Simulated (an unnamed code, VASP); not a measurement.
Bi in VASP and in the unnamed code

```
Bi
1.0
    -1.92387    1.92387    1.92387
     1.92387   -1.92387    1.92387
     1.92387    1.92387   -1.92387
Bi
1
Direct
  0.00000 0.00000 0.00000
```

Alike in both runs: functional PBEsol; dispersion D3(BJ); k mesh 16 × 16 × 16; occupations gaussian, width 0.1 eV; no spin polarisation.

The unnamed code relaxed the structure, and its values are those at the end. VASP's run is a single point on that final structure, the one shown.

```csv
,VASP,unnamed code
version,VASP 6.6.1,unnamed code
potentials or method,"VASP PAW PBE potentials, release 64 (Bi_d)","scalar-relativistic, plane waves, PAW"
plane-wave cutoff (eV),500,420
valence electrons in the cell,15,15
```

```tsv
	VASP	unnamed code	unnamed code less VASP
gap on the k mesh at the Fermi level (eV)	none	none	-
pressure (GPa)	-0.1	0.0	+0.04
```

VASP's potentials were made for PBE, not for PBEsol. A gap of «none» marks a metal or a gap that the smearing closes.

Spin-orbit coupling is off throughout.

Run times:

|  | VASP | unnamed code |
| --- | --- | --- |
| wall time | not given | 15 s |
| run on | 1 core | 1 thread |
| processor | Intel Xeon 8481C | Intel Xeon at 2.7 GHz |
| launch command | `mpirun -np 1 vasp_std > vasp.out` | `dft run input.yaml --threads 1 --pin off --max-ram 3072MiB --backend cpu --events-out ev --progress --plain --runs-dir out` |

Each time is that of a single run on a host shared with other jobs, which can slow it. The unnamed code's time covers its whole relaxation, of 5 steps. The unnamed code was a development build. These times show the scale of the cost.
